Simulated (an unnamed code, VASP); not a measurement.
**S: VASP beside the unnamed code**

```
S
1.0
     0.00000    2.47836    4.49640
     1.13804    0.00000    4.49640
     1.13804    2.47836    0.00000
S
1
Cartesian
  1.1380 2.4784 4.4964
```

Alike in both runs: functional PBE; k mesh 8 × 8 × 8; occupations gaussian, width 0.1 eV; no spin polarisation.

The unnamed code relaxed the structure, and its values are those at the end. VASP's run is a single point on that final structure, the one shown.

|  | VASP | unnamed code |
| --- | --- | --- |
| version | VASP 6.6.1 | unnamed code |
| potentials or method | VASP PAW PBE potentials, release 64 (S) | scalar-relativistic, plane waves, PAW |
| plane-wave cutoff (eV) | 520 | 420 |
| valence electrons in the cell | 6 | 6 |

|  | VASP | unnamed code | unnamed code less VASP |
| --- | --- | --- | --- |
| gap on the k mesh at the Fermi level (eV) | none | none | - |
| pressure (GPa) | -0.1 | 0.0 | +0.17 |

A gap of «none» marks a metal or a gap that the smearing closes.

The k mesh is coarse, so the values compare programs but aren't converged.

Run times:

|  | VASP | unnamed code |
| --- | --- | --- |
| wall time | not given | 22 s |
| run on | 1 core | 1 thread |
| processor | Intel Xeon 6975P-C | Arm Neoverse V2 |
| launch command | `mpirun -np 1 vasp_std > vasp.out` | `dft run input.yaml --threads 1 --pin off --max-ram 2560MiB --backend cpu --events-out ev --progress --plain --runs-dir out` |

Each run was timed once on a shared host, so it is rough. The unnamed code's time covers its whole relaxation, of 16 steps. The unnamed code was a development build. These times show the scale of the cost.
